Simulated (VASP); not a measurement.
A run of VASP 6.6.1:

Contents of INCAR:

```
ALGO = Normal
EDIFF = 1E-8
ENCUT = 400
GGA = PE
GGA_COMPAT = F
ISIF = 2
ISMEAR = -1
LASPH = T
LCHARG = F
LEFG = T
LREAL = F
LWAVE = F
NBANDS = 10
NELM = 120
PREC = Accurate
SIGMA = 0.05
```

The input KPOINTS:

```
k-points
0
Gamma
  14 14 14
```

The input POSCAR:

```
Ir
1.0
    2.6203697794      0.0000000000      0.0000000000
    0.0000000000      2.6203697794      0.0000000000
    0.0000000000      0.0000000000      2.6203697794
Ir
1
Direct
    0.0000000000      0.0000000000      0.0000000000
```

Potentials or basis: VASP PAW PBE potentials, release 64 (Ir).

Launch:

```console
$ cat potpaw_PBE.64/Ir/POTCAR > POTCAR
$ mpirun -np 1 vasp_std > vasp.out
```

Hardware: 1 thread of Intel(R) Xeon(R) 6975P-C (Granite Rapids), with other jobs on the host.

Q: Estimate the wall time of this run.

A: Wall time 5.4 s on 1 thread of Intel(R) Xeon(R) 6975P-C (Granite Rapids), with other jobs on the host, peak memory 0.13 GiB. Counts: scf iterations 14, k points 120.
